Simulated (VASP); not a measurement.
# ZnSe5 (P-62m) in VASP: single point with PBE

Aim: the single point of ZnSe5 with PBE.

Program: VASP 6.6.1. These are calculated values, not measurements. Logs are shortened: lines on timing, memory, paths and dates and some standing lists are left out, and cuts for length are marked.

### 1 The cell of the first run

Symmetry: P-62m, No. 189, hexagonal system. The conventional cell has a = 6.400 Å, b = 6.400 Å, c = 3.665 Å, α = 90.00°, β = 90.00°, γ = 120.00°. Zn (site symmetry -62m) has 12 Se at 2.74 to 3.70 Å and 2 Zn at 3.67 Å within 3.7 Å. Se (site symmetry m2m) has 2 Zn at 2.74 Å and 12 Se at 2.85 to 3.78 Å within 3.8 Å. Within 3.8 Å of Se (site symmetry -6) lie 11 Se at 2.85 to 3.70 Å and 3 Zn at 3.70 Å.

### 2 Single point, PBE

The input, INCAR:

```
PREC = Accurate ; ENCUT = 500
EDIFF = 1E-6 ; ISMEAR = -5
SIGMA = 0.1 ; LREAL = F
LASPH = T ; NELM = 120
ALGO = Normal ; ISIF = 2
LWAVE = F ; LCHARG = F
GGA = PE ; NBANDS = 30
GGA_COMPAT = F
```

The input, KPOINTS:

```
regular mesh
0
Gamma
  6 6 10
```

The input, POSCAR:

```
ZnSe5
1.0
    6.4001365248      0.0000000000      0.0000000000
   -3.2000682624      5.5426808181      0.0000000000
    0.0000000000      0.0000000000      3.6653846590
Zn Se
1 5
Direct
    0.0000000000      0.0000000000      0.5000000000
    0.6810913745      0.0000000000      0.0000000000
    0.6666666667      0.3333333333      0.5000000000
    0.3189086255      0.3189086255      0.0000000000
    0.3333333333      0.6666666667      0.5000000000
    0.0000000000      0.6810913745      0.0000000000
```

Potentials or basis: VASP PAW PBE potentials, release 64 (Zn, Se).

On the command line:

```console
cat potpaw_PBE.64/Zn/POTCAR potpaw_PBE.64/Se/POTCAR > POTCAR
mpirun -np 1 vasp_std > vasp.out
```

OUTCAR:

```text
PREC = Accurate
   ENCUT = 500
   EDIFF = 1E-6
   ISMEAR = -5
   LREAL = F
   LASPH = T
   NELM = 120
   ISIF = 2
   GGA = PE

 ion  position               nearest neighbor table
   1  0.000  0.000  0.500-   4 2.74   6 2.74   4 2.74   6 2.74   2 2.74   2 2.74
   2  0.681  0.000  0.000-   1 2.74   1 2.74
   3  0.667  0.333  0.500-
   4  0.319  0.319  0.000-   1 2.74   1 2.74
   5  0.333  0.667  0.500-
   6  0.000  0.681  0.000-   1 2.74   1 2.74

  LATTYP: Found a hexagonal cell.
 ALAT       =     6.4001365248
 C/A-ratio  =     0.5727041360

  Lattice vectors:

 A1 = (   6.4001365248,   0.0000000000,   0.0000000000)
 A2 = (  -3.2000682624,   5.5426808181,   0.0000000000)
 A3 = (   0.0000000000,   0.0000000000,   3.6653846590)

Analysis of symmetry for initial positions (statically):
=====================================================================
 Subroutine PRICEL returns:
 Original cell was already a primitive cell.

 Routine SETGRP: Setting up the symmetry group for a
 hexagonal supercell.

 Subroutine GETGRP returns: Found 12 space group operations
 (whereof 12 operations were pure point group operations)
 out of a pool of 24 trial point group operations.

The static configuration has the point symmetry D_3h.

Analysis of symmetry for dynamics (positions and initial velocities):
=====================================================================
 Subroutine PRICEL returns:
 Original cell was already a primitive cell.

 Routine SETGRP: Setting up the symmetry group for a
 hexagonal supercell.

 Subroutine GETGRP returns: Found 12 space group operations
 (whereof 12 operations were pure point group operations)
 out of a pool of 24 trial point group operations.

The dynamic configuration has the point symmetry D_3h.

 Subroutine INISYM returns: Found 12 space group operations
 (whereof 12 operations are pure point group operations),
 and found     1 'primitive' translations

----------------------------------------------------------------------------------------

                                     Primitive cell

  volume of cell :     130.0255

  direct lattice vectors                    reciprocal lattice vectors
     6.400136525  0.000000000  0.000000000     0.156246667  0.090209055  0.000000000
    -3.200068262  5.542680818  0.000000000     0.000000000  0.180418110  0.000000000
     0.000000000  0.000000000  3.665384659     0.000000000  0.000000000  0.272822662

  length of vectors
     6.400136525  6.400136525  3.665384659     0.180418110  0.180418110  0.272822662

  position of ions in fractional coordinates (direct lattice)
     0.000000000  0.000000000  0.500000000
     0.681091374  0.000000000  0.000000000
     0.666666667  0.333333333  0.500000000
     0.318908626  0.318908626  0.000000000
     0.333333333  0.666666667  0.500000000
     1.000000000  0.681091374  0.000000000

  ion indices of the primitive-cell ions
   primitive index   ion index
                 1           1
                 2           2
                 3           3
                 4           4
                 5           5
                 6           6

----------------------------------------------------------------------------------------

 KPOINTS: regular mesh

Automatic generation of k-mesh.
 Grid dimensions read from file:
 generate k-points for:    6    6   10

 Generating k-lattice:

  Cartesian coordinates                     Fractional coordinates (reciprocal lattice)
     0.026041111  0.015034843  0.000000000     0.166666667  0.000000000  0.000000000
     0.000000000  0.030069685  0.000000000     0.000000000  0.166666667  0.000000000
     0.000000000  0.000000000  0.027282266     0.000000000  0.000000000  0.100000000

  Length of vectors
     0.030069685  0.030069685  0.027282266

  Shift w.r.t. Gamma in fractional coordinates (k-lattice)
     0.000000000  0.000000000  0.000000000

 TETIRR: Found    355 inequivalent tetrahedra from     2160

 Subroutine IBZKPT returns following result:
 ===========================================

 Found     42 irreducible k-points:

 Following reciprocal coordinates:
            Coordinates               Weight
  0.000000  0.000000  0.000000      1.000000
  0.166667  0.000000  0.000000      6.000000
  0.333333  0.000000  0.000000      6.000000
  0.500000 -0.000000  0.000000      3.000000
  0.166667  0.166667  0.000000      6.000000
  0.333333  0.166667  0.000000     12.000000
[... 16 lines left out ...]
  0.166667  0.000000  0.300000     12.000000
  0.333333  0.000000  0.300000     12.000000
 [... further k-points ...]
   k-points           NKPTS =     42   k-points in BZ     NKDIM =     42   number of bands    NBANDS=     30
   number of dos      NEDOS =    301   number of ions     NIONS =      6
   total plane-waves  NPLWV =  64512
   dimension x,y,z NGX =    48 NGY =   48 NGZ =   28
   dimension x,y,z NGXF=    96 NGYF=   96 NGZF=   56
   ions per type =               1   5
   NGX,Y,Z   is equivalent  to a cutoff of  12.47, 12.47, 12.70 a.u.
   NGXF,Y,Z  is equivalent  to a cutoff of  24.94, 24.94, 25.40 a.u.
 SYSTEM =  unknown system
   PREC   = accura    normal or accurate (medium, high low for compatibility)
   ISTART =      0    job   : 0-new  1-cont  2-samecut
   ICHARG =      2    charge: 1-file 2-atom 10-const
   ISPIN  =      1    spin polarized calculation?
   LNONCOLLINEAR =      F non collinear calculations
   LSORBIT =      F    spin-orbit coupling
   LASPH  =      T    aspherical Exc in radial PAW
   ENCUT  =  500.0 eV  36.75 Ry    6.06 a.u.  11.67 11.67  6.68*2*pi/ulx,y,z
   NELM   =    120;   NELMIN=  2; NELMDL= -5     # of ELM steps
   EDIFF  = 0.1E-05   stopping-criterion for ELM
   LREAL  =      F    real-space projection
   EDIFFG = 0.1E-04   stopping-criterion for IOM
   NSW    =      0    number of steps for IOM
   IBRION =     -1    ionic relax: 0-MD 1-quasi-New 2-CG
   NFREE  =      0    steps in history (QN), initial steepest desc. (CG)
   ISIF   =      2    stress and relaxation
   ISYM   =      2    0-nonsym 1-usesym 2-fastsym
   POTIM  = 0.5000    time-step for ionic-motion
   TEBEG  =    0.0;   TEEND  =   0.0 temperature during run
   PSTRESS=    0.0 pullay stress
   NELECT =      42.0000    total number of electrons
   NUPDOWN=      -1.0000    fix difference up-down
   EMIN   =  10.00;   EMAX   =-10.00  energy-range for DOS
   EFERMI =   0.00;   METHOD = LEGACY
   ISMEAR =    -5;   SIGMA  =   0.10  broadening in eV -4-tet -1-fermi 0-gaus
   EFERMI_NEDOS =   21; number of points for ismear=-14 and -15
   IALGO  =     38    algorithm
   IMIX   =      4    mixing-type and parameters
     AMIX     =   0.40;   BMIX     =  1.00
     AMIX_MAG =   1.60;   BMIX_MAG =  1.00
  volume/ion in A,a.u.               =      21.67       146.24
  Fermi-wavevector in a.u.,A,eV,Ry     =   1.123264  2.122661 17.166760  1.261721
  Thomas-Fermi vector in A             =   2.259929
   LORBIT       =      0    0 simple, 1 ext, 2 COOP (PROOUT), +10 PAW based schemes
   GGA     = PE    functional components
   LHFCALC =     F    Hartree Fock is set to
   AEXX    =    0.0000 exact exchange contribution
   IVDW    =     0    specifies the selected vdW correction
   LEPSILON=     F    determine dielectric tensor
   LRPA    =     F    only Hartree local field effects (RPA)
 non-spin polarized calculation
 Fermi weights with tetrahedron method with Bloechl corrections
  energy-cutoff  :      500.00
  volume of cell :      130.03
 maximum number of plane-waves:      3337
 NGX is ok and might be reduce to    48

 number of electron      42.0000000 magnetization

 Free energy of the ion-electron system (eV)
  ---------------------------------------------------
  ext. energy  EPLUGINS =         0.00000000
  ---------------------------------------------------
  free energy    TOTEN  =       -17.17153755 eV

  energy without entropy =      -17.17153755  energy(sigma->0) =      -17.17153755

 E-fermi :   4.2150     XC(G=0): -10.0661

 val. band max:        4.4277034066   @ k =   0.0000   0.0000   0.1000
 cond. band min:       4.1020630216   @ k =   0.3333   0.3333   0.2000
 fundamental gap:     -0.3256403850
 Fermi energy:         4.2149860141

 k-point     1 :       0.0000    0.0000    0.0000
  band No.  band energies     occupation
      1     -11.4120      2.00000
      2      -9.1144      2.00000
      3      -8.9117      2.00000
      4      -8.9117      2.00000
      5      -7.0037      2.00000
      6      -2.6848      2.00000
[... 22 lines left out ...]
     29       9.6868      0.00000
     30      12.1949      0.00000

 k-point     2 :       0.1667    0.0000    0.0000
  band No.  band energies     occupation
      1     -11.3269      2.00000
      2      -9.5697      2.00000
      3      -9.0120      2.00000
      4      -8.4626      2.00000
      5      -6.9809      2.00000
      6      -2.7062      2.00000
[... 22 lines left out ...]
     29       9.9091      0.00000
     30      10.8332      0.00000

 k-point     3 :       0.3333    0.0000    0.0000
  band No.  band energies     occupation
      1     -11.0891      2.00000
      2     -10.0839      2.00000
      3      -9.1884      2.00000
      4      -8.0190      2.00000
      5      -6.9603      2.00000
      6      -2.7565      2.00000
[... 22 lines left out ...]
     29      10.1103      0.00000
     30      10.7700      0.00000

 k-point     4 :       0.5000   -0.0000    0.0000
  band No.  band energies     occupation
      1     -10.8562      2.00000
      2     -10.4117      2.00000
      3      -9.2665      2.00000
      4      -7.8320      2.00000
      5      -6.9631      2.00000
      6      -2.7871      2.00000
[... 616 lines left out ...]
     29      11.1286      0.00000
     30      12.1844      0.00000

 k-point    23 :       0.1667    0.0000    0.3000
  band No.  band energies     occupation
      1     -10.5461      2.00000
      2      -9.0432      2.00000
      3      -8.6370      2.00000
      4      -8.2783      2.00000
      5      -7.8562      2.00000
      6      -2.7757      2.00000
[... 22 lines left out ...]
     29      10.9584      0.00000
     30      11.6589      0.00000

 k-point    24 :       0.3333    0.0000    0.3000
  band No.  band energies     occupation
      1     -10.3284      2.00000
      2      -9.4571      2.00000
      3      -8.7906      2.00000
      4      -8.0616      2.00000
      5      -7.7546      2.00000
      6      -2.7406      2.00000
[... 22 lines left out ...]
     29      10.3368      0.00000
     30      11.8866      0.00000

 [... further k-points ...]

------------------------ aborting loop because EDIFF is reached ----------------------------------------

  FORCE on cell =-STRESS in cart. coord.  units (eV):
  Direction    XX          YY          ZZ          XY          YZ          ZX
  --------------------------------------------------------------------------------------
  -------------------------------------------------------------------------------------
  Total        0.0884351      0.0884351     -0.1064771      0.0000000      0.0000000      0.0000000
  in kB        1.0896993      1.0896993     -1.3120125      0.0000000      0.0000000      0.0000000
  external PRESSURE =       0.2891287 kB  Pullay stress =       0.0000000 kB

 VOLUME and BASIS-vectors are now :
 -----------------------------------------------------------------------------
  energy-cutoff  :      500.00
  volume of cell :      130.03
      direct lattice vectors                 reciprocal lattice vectors
     6.400136525  0.000000000  0.000000000     0.156246667  0.090209055  0.000000000
    -3.200068262  5.542680818  0.000000000     0.000000000  0.180418110  0.000000000
     0.000000000  0.000000000  3.665384659     0.000000000  0.000000000  0.272822662

 POSITION                                       TOTAL-FORCE (eV/Angst)
 -----------------------------------------------------------------------------------
      0.00000      0.00000      1.83269         0.000000     -0.000000     -0.000000
      4.35908      0.00000      0.00000        -0.019811     -0.000000      0.000000
      3.20007      1.84756      1.83269         0.000000     -0.000000     -0.000000
      1.02053      1.76761      0.00000         0.009905      0.017157      0.000000
     -0.00000      3.69512      1.83269         0.000000     -0.000000     -0.000000
     -2.17954      3.77507      0.00000         0.009905     -0.017157     -0.000000
 -----------------------------------------------------------------------------------
    total drift:                               -0.000001     -0.000001      0.000000

  FREE ENERGIE OF THE ION-ELECTRON SYSTEM (eV)
  ---------------------------------------------------
  free  energy   TOTEN  =       -17.1715375478 eV

  energy  without entropy=      -17.1715375478  energy(sigma->0) =      -17.17153755
```

Run time: 3.7 min. Hardware: 1 thread of Intel Xeon (Emerald Rapids), shared host; peak memory 0.31 GiB.

What came out:

* Free energy: -17.1715 eV
* Pressure: 0.0 GPa
* Largest force: 0.020 eV/Å
* Band gap on the k mesh: zero (bands 21 and 22 overlap by 1.57 eV)

Forces on the atoms (eV/Å):
```
Zn   0.000  0.000  0.000
Se  -0.020  0.000  0.000
Se   0.000  0.000  0.000
Se   0.010  0.017  0.000
Se   0.000  0.000  0.000
Se   0.010 -0.017  0.000
```

Caveat: tetrahedron occupations give inexact forces and stress in metals.
